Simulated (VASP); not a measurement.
# SnS2 (P-3m1) in VASP: a series of runs, part 2 of 2

VASP 6.6.1. Earlier steps stand in the parts before.

## (3) Single point, PBEsol

This run uses another cell than the first one, of 20.75 Å³/atom.

INCAR reads:

```
ALGO = Normal ; EDIFF = 1E-6
ENCUT = 500 ; GGA = PS
GGA_COMPAT = False ; ISIF = 2
ISMEAR = 0 ; LASPH = True
LCHARG = True ; LELF = True
LREAL = False ; LVHAR = True
LWAVE = False ; NBANDS = 20
NELM = 120 ; PREC = Accurate
SIGMA = 0.01
```

KPOINTS reads:

```
k-points
0
Gamma
  6 6 4
```

POSCAR reads:

```
SnS2
1.0
    3.5456508443      0.0000000000      0.0000000000
   -1.7728254222      3.0706236999      0.0000000000
    0.0000000000      0.0000000000      5.7174716005
Sn S
1 2
Direct
    0.0000000000      0.0000000000      0.0000000000
    0.3333333333      0.6666666667      0.2500000000
    0.6666666667      0.3333333333      0.7500000000
```

Potentials or basis: VASP PAW PBE potentials, release 64 (Sn_d, S).

Run with:

```
cat potpaw_PBE.64/Sn_d/POTCAR potpaw_PBE.64/S/POTCAR > POTCAR
mpirun -np 1 vasp_std > vasp.out
```

OUTCAR:

```text
EDIFF = 1E-6
   ENCUT = 500
   GGA = PS
   ISIF = 2
   ISMEAR = 0
   LASPH = True
   LREAL = False
   NELM = 120
   PREC = Accurate

 ion  position               nearest neighbor table
   1  0.000  0.000  0.000-   2 2.50   3 2.50   3 2.50   2 2.50   3 2.50   2 2.50
   2  0.333  0.667  0.250-   1 2.50   1 2.50   1 2.50
   3  0.667  0.333  0.750-   1 2.50   1 2.50   1 2.50

  LATTYP: Found a hexagonal cell.
 ALAT       =     3.5456508443
 C/A-ratio  =     1.6125309151

  Lattice vectors:

 A1 = (   3.5456508443,   0.0000000000,   0.0000000000)
 A2 = (  -1.7728254222,   3.0706236999,   0.0000000000)
 A3 = (   0.0000000000,   0.0000000000,   5.7174716005)

Analysis of symmetry for initial positions (statically):
=====================================================================
 Subroutine PRICEL returns:
 Original cell was already a primitive cell.

 Routine SETGRP: Setting up the symmetry group for a
 hexagonal supercell.

 Subroutine GETGRP returns: Found 12 space group operations
 (whereof 12 operations were pure point group operations)
 out of a pool of 24 trial point group operations.

The static configuration has the point symmetry D_3d.

Analysis of symmetry for dynamics (positions and initial velocities):
=====================================================================
 Subroutine PRICEL returns:
 Original cell was already a primitive cell.

 Routine SETGRP: Setting up the symmetry group for a
 hexagonal supercell.

 Subroutine GETGRP returns: Found 12 space group operations
 (whereof 12 operations were pure point group operations)
 out of a pool of 24 trial point group operations.

The dynamic configuration has the point symmetry D_3d.

 Subroutine INISYM returns: Found 12 space group operations
 (whereof 12 operations are pure point group operations),
 and found     1 'primitive' translations

----------------------------------------------------------------------------------------

                                     Primitive cell

  volume of cell :      62.2482

  direct lattice vectors                    reciprocal lattice vectors
     3.545650844  0.000000000  0.000000000     0.282035667  0.162833368  0.000000000
    -1.772825422  3.070623700  0.000000000     0.000000000  0.325666737  0.000000000
     0.000000000  0.000000000  5.717471600     0.000000000  0.000000000  0.174902487

  length of vectors
     3.545650844  3.545650841  5.717471600     0.325666736  0.325666737  0.174902487

  position of ions in fractional coordinates (direct lattice)
     0.000000000  0.000000000  0.000000000
     0.333333333  0.666666667  0.250000000
     0.666666667  0.333333333  0.750000000

  ion indices of the primitive-cell ions
   primitive index   ion index
                 1           1
                 2           2
                 3           3

----------------------------------------------------------------------------------------

 KPOINTS: k-points

Automatic generation of k-mesh.
 Grid dimensions read from file:
 generate k-points for:    6    6    4

 Generating k-lattice:

  Cartesian coordinates                     Fractional coordinates (reciprocal lattice)
     0.047005944  0.027138895  0.000000000     0.166666667  0.000000000  0.000000000
     0.000000000  0.054277789  0.000000000     0.000000000  0.166666667  0.000000000
     0.000000000  0.000000000  0.043725622     0.000000000  0.000000000  0.250000000

  Length of vectors
     0.054277789  0.054277789  0.043725622

  Shift w.r.t. Gamma in fractional coordinates (k-lattice)
     0.000000000  0.000000000  0.000000000

 Subroutine IBZKPT returns following result:
 ===========================================

 Found     24 irreducible k-points:

 Following reciprocal coordinates:
            Coordinates               Weight
  0.000000  0.000000  0.000000      1.000000
  0.166667  0.000000  0.000000      6.000000
  0.333333  0.000000  0.000000      6.000000
  0.500000  0.000000  0.000000      3.000000
  0.166667  0.166667  0.000000      6.000000
  0.333333  0.166667  0.000000     12.000000
[... 16 lines left out ...]
  0.333333  0.166667  0.500000     12.000000
  0.333333  0.333333  0.500000      2.000000
   k-points           NKPTS =     24   k-points in BZ     NKDIM =     24   number of bands    NBANDS=     20
   number of dos      NEDOS =    301   number of ions     NIONS =      3
   total plane-waves  NPLWV =  32928
   dimension x,y,z NGX =    28 NGY =   28 NGZ =   42
   dimension x,y,z NGXF=    56 NGYF=   56 NGZF=   84
   ions per type =               1   2
   NGX,Y,Z   is equivalent  to a cutoff of  13.13, 13.13, 12.21 a.u.
   NGXF,Y,Z  is equivalent  to a cutoff of  26.26, 26.26, 24.42 a.u.
 SYSTEM =  unknown system
   PREC   = accura    normal or accurate (medium, high low for compatibility)
   ISTART =      0    job   : 0-new  1-cont  2-samecut
   ICHARG =      2    charge: 1-file 2-atom 10-const
   ISPIN  =      1    spin polarized calculation?
   LNONCOLLINEAR =      F non collinear calculations
   LSORBIT =      F    spin-orbit coupling
   LASPH  =      T    aspherical Exc in radial PAW
   ENCUT  =  500.0 eV  36.75 Ry    6.06 a.u.   6.46  6.46 10.42*2*pi/ulx,y,z
   NELM   =    120;   NELMIN=  2; NELMDL= -5     # of ELM steps
   EDIFF  = 0.1E-05   stopping-criterion for ELM
   LREAL  =      F    real-space projection
   EDIFFG = 0.1E-04   stopping-criterion for IOM
   NSW    =      0    number of steps for IOM
   IBRION =     -1    ionic relax: 0-MD 1-quasi-New 2-CG
   NFREE  =      0    steps in history (QN), initial steepest desc. (CG)
   ISIF   =      2    stress and relaxation
   ISYM   =      2    0-nonsym 1-usesym 2-fastsym
   POTIM  = 0.5000    time-step for ionic-motion
   TEBEG  =    0.0;   TEEND  =   0.0 temperature during run
   PSTRESS=    0.0 pullay stress
   NELECT =      26.0000    total number of electrons
   NUPDOWN=      -1.0000    fix difference up-down
   EMIN   =  10.00;   EMAX   =-10.00  energy-range for DOS
   EFERMI =   0.00;   METHOD = LEGACY
   ISMEAR =     0;   SIGMA  =   0.01  broadening in eV -4-tet -1-fermi 0-gaus
   EFERMI_NEDOS =   21; number of points for ismear=-14 and -15
   IALGO  =     38    algorithm
   IMIX   =      4    mixing-type and parameters
     AMIX     =   0.40;   BMIX     =  1.00
     AMIX_MAG =   1.60;   BMIX_MAG =  1.00
  volume/ion in A,a.u.               =      20.75       140.02
  Fermi-wavevector in a.u.,A,eV,Ry     =   1.223744  2.312540 20.375382  1.497548
  Thomas-Fermi vector in A             =   2.358843
   LORBIT       =      0    0 simple, 1 ext, 2 COOP (PROOUT), +10 PAW based schemes
   GGA     = PS    functional components
   LHFCALC =     F    Hartree Fock is set to
   AEXX    =    0.0000 exact exchange contribution
   IVDW    =     0    specifies the selected vdW correction
   LEPSILON=     F    determine dielectric tensor
   LRPA    =     F    only Hartree local field effects (RPA)
 non-spin polarized calculation
 Gauss-broadening in eV      SIGMA  =   0.01
  energy-cutoff  :      500.00
  volume of cell :       62.25
 maximum number of plane-waves:      1595
 NGX is ok and might be reduce to    28

 number of electron      25.9999991 magnetization

 Free energy of the ion-electron system (eV)
  ---------------------------------------------------
  ext. energy  EPLUGINS =         0.00000000
  ---------------------------------------------------
  free energy    TOTEN  =       -14.10499237 eV

  energy without entropy =      -14.10499237  energy(sigma->0) =      -14.10499237

 E-fermi :   5.7724     XC(G=0): -10.2238

 val. band max:        5.6769601672   @ k =   0.0000   0.0000   0.0000
 cond. band min:       7.1998705051   @ k =   0.5000   0.0000   0.2500
 fundamental gap:      1.5229103379
 Fermi energy:         5.7724198272

 k-point     1 :       0.0000    0.0000    0.0000
  band No.  band energies     occupation
      1     -15.2771      2.00000
      2     -15.2771      2.00000
      3     -15.2141      2.00000
      4     -15.1730      2.00000
      5     -15.1730      2.00000
      6      -8.8681      2.00000
[... 12 lines left out ...]
     19      15.2245      0.00000
     20      15.2245      0.00000
[... 507 lines left out ...]
 k-point    24 :       0.3333    0.3333    0.5000
  band No.  band energies     occupation
      1     -15.3158      2.00000
      2     -15.3158      2.00000
      3     -15.1729      2.00000
      4     -15.1729      2.00000
      5     -15.1381      2.00000
      6      -5.8591      2.00000
[... 12 lines left out ...]
     19      15.2049      0.00000
     20      15.3436      0.00000

------------------------ aborting loop because EDIFF is reached ----------------------------------------

  FORCE on cell =-STRESS in cart. coord.  units (eV):
  Direction    XX          YY          ZZ          XY          YZ          ZX
  --------------------------------------------------------------------------------------
  -------------------------------------------------------------------------------------
  Total        3.6370831      3.6370831      3.3533928     -0.0000000     -0.0000000      0.0000000
  in kB       93.6132295     93.6132293     86.3114543     -0.0000000     -0.0000000      0.0000000
  external PRESSURE =      91.1793044 kB  Pullay stress =       0.0000000 kB

 VOLUME and BASIS-vectors are now :
 -----------------------------------------------------------------------------
  energy-cutoff  :      500.00
  volume of cell :       62.25
      direct lattice vectors                 reciprocal lattice vectors
     3.545650844  0.000000000  0.000000000     0.282035667  0.162833368  0.000000000
    -1.772825422  3.070623700  0.000000000     0.000000000  0.325666737  0.000000000
     0.000000000  0.000000000  5.717471600     0.000000000  0.000000000  0.174902487

 POSITION                                       TOTAL-FORCE (eV/Angst)
 -----------------------------------------------------------------------------------
      0.00000      0.00000      0.00000         0.000000      0.000000      0.000000
     -0.00000      2.04708      1.42937        -0.000000      0.000000      0.965447
      1.77283      1.02354      4.28810        -0.000000     -0.000000     -0.965447
 -----------------------------------------------------------------------------------
    total drift:                               -0.000000     -0.000000     -0.000000

  FREE ENERGIE OF THE ION-ELECTRON SYSTEM (eV)
  ---------------------------------------------------
  free  energy   TOTEN  =       -14.1049923731 eV

  energy  without entropy=      -14.1049923731  energy(sigma->0) =      -14.10499237
```

OSZICAR:

```text
N       E                     dE             d eps       ncg     rms          rms(c)
DAV:   1     0.210036593641E+03    0.21004E+03   -0.12265E+04   988   0.156E+03
DAV:   2     0.939266352059E+01   -0.20064E+03   -0.19232E+03  1040   0.406E+02
DAV:   3    -0.137533885308E+02   -0.23146E+02   -0.22399E+02  1148   0.116E+02
DAV:   4    -0.145707407586E+02   -0.81735E+00   -0.81562E+00  1160   0.230E+01
DAV:   5    -0.145940590975E+02   -0.23318E-01   -0.23315E-01  1348   0.400E+00    0.100E+01
DAV:   6    -0.141553055112E+02    0.43875E+00   -0.74373E-01  1452   0.107E+01    0.679E+00
DAV:   7    -0.141102278495E+02    0.45078E-01   -0.32891E-01  1280   0.428E+00    0.152E+00
DAV:   8    -0.141049787662E+02    0.52491E-02   -0.40905E-02  1348   0.213E+00    0.723E-01
DAV:   9    -0.141049905738E+02   -0.11808E-04   -0.27495E-03  1112   0.374E-01    0.178E-01
DAV:  10    -0.141049714343E+02    0.19140E-04   -0.31019E-04  1316   0.155E-01    0.101E-01
DAV:  11    -0.141049894188E+02   -0.17985E-04   -0.32056E-05  1088   0.365E-02    0.167E-02
DAV:  12    -0.141049917553E+02   -0.23365E-05   -0.20596E-06  1192   0.107E-02    0.989E-03
DAV:  13    -0.141049923731E+02   -0.61784E-06   -0.11097E-06   892   0.869E-03
   1 F= -.14104992E+02 E0= -.14104992E+02  d E =-.104178E-43
```

Wall time 46 s (1 thread of Intel Xeon 8259CL, shared host); peak memory 0.18 GiB.

What came out:

- Free energy: -14.1050 eV
- Pressure: 9.1 GPa
- Largest force: 0.965 eV/Å
- Band gap on the k mesh: 1.52 eV (least direct gap 2.05 eV)

Forces in eV/Å, atoms in the order of the input:
```
Sn   0.000  0.000  0.000
S    0.000  0.000  0.965
S    0.000  0.000 -0.965
```

Stress tensor (GPa, compression positive):
```
9.36 0.00 0.00
0.00 9.36 0.00
0.00 0.00 8.63
```

Levels at points of the mesh, in eV from the valence-band top:
| k point | band 10 | band 11 | band 12 | band 13 | band 14 | band 15 | band 16 | band 17 |
| --- | --- | --- | --- | --- | --- | --- | --- | --- |
| (0.00, 0.00, 0.00) | -0.74 | -0.40 | -0.40 | 0.00 | 2.42 | 3.59 | 5.53 | 5.53 |
| (0.50, 0.00, 0.00) | -3.12 | -2.90 | -1.25 | -0.32 | 1.79 | 4.44 | 5.73 | 6.24 |
| (0.00, 0.00, 0.50) | -0.84 | -0.84 | -0.24 | -0.24 | 3.59 | 3.73 | 5.22 | 5.22 |
| (0.50, 0.00, 0.50) | -2.72 | -2.00 | -0.88 | -0.74 | 1.62 | 4.58 | 5.41 | 6.15 |

Caveat: the cell stands under pressure; the PAW data sets were made with another functional, which shifts forces and pressure a little; spin-orbit coupling is left out, which moves the levels of the heavy elements; this functional lacks dispersion, which binds layers or chains, so the pressure and a relaxed spacing across them are unreliable. A k mesh can miss the band edges.

## (4) Single point, PBEsol

This run uses another cell than the first one, of 21.31 Å³/atom.

INCAR reads:

```
PREC = Accurate
ENCUT = 500
EDIFF = 1E-6
ISMEAR = 0
SIGMA = 0.01
LREAL = F
LASPH = T
NELM = 120
ALGO = Normal
ISIF = 2
LWAVE = F
LCHARG = F
GGA = PS
NBANDS = 20
GGA_COMPAT = F
```

KPOINTS reads:

```
Automatic mesh
0
Gamma
  6 6 4
```

POSCAR reads:

```
SnS2
1.0
    3.5773101163      0.0000000000      0.0000000000
   -1.7886550581      3.0980414336      0.0000000000
    0.0000000000      0.0000000000      5.7685231554
Sn S
1 2
Direct
    0.0000000000      0.0000000000      0.0000000000
    0.3333333333      0.6666666667      0.2500000000
    0.6666666667      0.3333333333      0.7500000000
```

Run with:

```
cat potpaw_PBE.64/Sn_d/POTCAR potpaw_PBE.64/S/POTCAR > POTCAR
mpirun -np 1 vasp_std > vasp.out
```

Run time: 42 s. Hardware: 1 thread of Intel Xeon 8259CL, shared host; peak memory 0.18 GiB.

It converged, with:

| Property | Result |
| --- | --- |
| Free energy | -14.1851 eV |
| Pressure | 6.1 GPa |
| Largest force | 0.644 eV/Å |
| Band gap on the k mesh | 1.48 eV (least direct gap 1.99 eV) |

Forces in eV/Å, atoms in the order of the input:
```
Sn   0.000  0.000  0.000
S    0.000  0.000  0.644
S    0.000  0.000 -0.644
```

Stress tensor (GPa, compression positive):
```
6.21 0.00 0.00
0.00 6.21 0.00
0.00 0.00 5.79
```

Levels at points of the mesh, in eV from the valence-band top:
```
           k point  band 9  band 10  band 11  band 12  band 13  band 14  band 15  band 16  band 17  band 18
(0.00, 0.00, 0.00)   -0.71    -0.71    -0.39    -0.39     0.00     2.23     3.57     5.48     5.48     8.89
(0.50, 0.00, 0.00)   -4.75    -3.01    -2.80    -1.20    -0.31     1.75     4.42     5.75     6.19     7.85
(0.00, 0.00, 0.50)   -2.19    -0.80    -0.80    -0.24    -0.24     3.42     3.69     5.18     5.18     8.79
(0.50, 0.00, 0.50)   -5.26    -2.62    -1.95    -0.84    -0.71     1.55     4.59     5.42     6.19     7.15
```

Caveat: the cell stands under pressure; the PAW data sets were made with another functional, which shifts forces and pressure a little; spin-orbit coupling is left out, which moves the levels of the heavy elements; this functional lacks dispersion, which binds layers or chains, so the pressure and a relaxed spacing across them are unreliable. A k mesh can miss the band edges.

## (5) Single point, PBEsol

This run uses another cell than the first one, of 21.87 Å³/atom.

INCAR reads:

```
SYSTEM = SnS2
PREC = Accurate ; ENCUT = 500
EDIFF = 1E-6 ; ISMEAR = 0
SIGMA = 0.01 ; LREAL = .False.
LASPH = .True. ; NELM = 120
ALGO = Normal ; ISIF = 2
LWAVE = .False. ; LCHARG = .False.
GGA = PS ; NBANDS = 20
GGA_COMPAT = .False.
```

KPOINTS reads:

```
regular mesh
0
Gamma
  6 6 4
  0 0 0
```

POSCAR reads:

```
SnS2
1.0
    3.6084187222      0.0000000000      0.0000000000
   -1.8042093611      3.1249822766      0.0000000000
    0.0000000000      0.0000000000      5.8186867442
Sn S
1 2
Direct
    0.0000000000      0.0000000000      0.0000000000
    0.3333333333      0.6666666667      0.2500000000
    0.6666666667      0.3333333333      0.7500000000
```

Run with:

```
cat potpaw_PBE.64/Sn_d/POTCAR potpaw_PBE.64/S/POTCAR > POTCAR
mpirun -np 1 vasp_std > vasp.out
```

Run time: 48 s. Hardware: 1 thread of Intel Xeon 8259CL, shared host; peak memory 0.19 GiB.

The run converged. Its results:

```
Free energy            : -14.2353 eV
Pressure               : 3.4 GPa
Largest force          : 0.354 eV/Å
Band gap on the k mesh : 1.43 eV (least direct gap 1.92 eV)
```

Forces in eV/Å, atoms in the order of the input:
```
Sn   0.000  0.000  0.000
S    0.000  0.000  0.354
S    0.000  0.000 -0.354
```

Stress tensor (GPa, compression positive):
```
3.47 0.00 0.00
0.00 3.47 0.00
0.00 0.00 3.31
```

Levels at points of the mesh, in eV from the valence-band top:
```csv
k point,band 9,band 10,band 11,band 12,band 13,band 14,band 15,band 16,band 17,band 18
"(0.00, 0.00, 0.00)",-0.68,-0.68,-0.38,-0.38,0.00,2.06,3.55,5.42,5.42,8.88
"(0.50, 0.00, 0.00)",-4.61,-2.91,-2.70,-1.14,-0.30,1.70,4.39,5.78,6.13,7.72
"(0.00, 0.00, 0.50)",-2.09,-0.77,-0.77,-0.23,-0.23,3.25,3.65,5.15,5.15,8.74
"(0.50, 0.00, 0.50)",-5.09,-2.53,-1.90,-0.80,-0.68,1.49,4.58,5.43,6.23,7.03
```

Caveat: the cell stands under pressure; the PAW data sets were made with another functional, which shifts forces and pressure a little; spin-orbit coupling is left out, which moves the levels of the heavy elements; this functional lacks dispersion, which binds layers or chains, so the pressure and a relaxed spacing across them are unreliable. A k mesh can miss the band edges.

## (6) The runs side by side

| cell | gap on the mesh (eV) | pressure (GPa) | largest force (eV/Å) |
| --- | --- | --- | --- |
| a = 3.513, b = 3.513, c = 5.665 Å, angles 90.0, 90.0, 120.0°, 3 atoms | 1.57 | 12.6 | 1.32 |
| a = 3.546, b = 3.546, c = 5.717 Å, angles 90.0, 90.0, 120.0°, 3 atoms | 1.52 | 9.1 | 0.97 |
| a = 3.577, b = 3.577, c = 5.769 Å, angles 90.0, 90.0, 120.0°, 3 atoms | 1.48 | 6.1 | 0.64 |
| a = 3.608, b = 3.608, c = 5.819 Å, angles 90.0, 90.0, 120.0°, 3 atoms | 1.43 | 3.4 | 0.35 |

Alike in all rows: task single point; level PBEsol; potentials or basis VASP PAW PBE potentials, release 64 (Sn_d, S); no spin polarisation; k mesh 6 × 6 × 4; cutoff (eV) 500; smearing gaussian 0.01 eV.

Caveats: the cell stands under pressure; the PAW data sets were made with another functional, which shifts forces and pressure a little; spin-orbit coupling is left out, which moves the levels of the heavy elements; this functional lacks dispersion, which binds layers or chains, so the pressure and a relaxed spacing across them are unreliable (at least some runs).

Total energies depend on the potentials used, so only differences within one code and one set of settings carry meaning.
